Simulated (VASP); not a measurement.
WO, 4 atoms in the cell. It takes space group F-43m (No. 216, cubic). The conventional cell has a = 4.589 Å, b = 4.589 Å, c = 4.589 Å, α = 90.00°, β = 90.00°, γ = 90.00°. W (site symmetry -43m) has 4 O at 1.99 Å within 2.6 Å. Within 2.6 Å of O (site symmetry -43m) lie 4 W at 1.99 Å. 

* Program: VASP 6.6.1
* Task: single point
* Functional: PBE
* Potentials or basis: VASP PAW PBE potentials, release 64 (W_sv, O)
* Cutoff: 520 eV
* k mesh: 10 × 10 × 5
* Occupations: gaussian, width 0.02 eV
* Spin: collinear spin
* Starting moments: [1.0, -1.0, 0.0, 0.0] μB
* Hubbard terms: W d U = 6.2 eV
* Dipole correction: no
* Further INCAR settings: ALGO = Normal; EDIFF = 1e-06; NBANDS = 32

Potentials or basis: VASP PAW PBE potentials, release 64 (W_sv, O).

The run is started by

```bash
$ cat potpaw_PBE.64/W_sv/POTCAR potpaw_PBE.64/O/POTCAR > POTCAR
$ mpirun -np 1 vasp_std > vasp.out
```

Hardware: 1 thread of Intel(R) Xeon(R) 6975P-C (Granite Rapids) (shared host).

**Question.** Estimate the wall time of this run.

**Answer.** Run time: 78 s on 1 thread of Intel(R) Xeon(R) 6975P-C (Granite Rapids) (shared host), peak memory 0.27 GiB. Counts: scf iterations 17, k points 58.
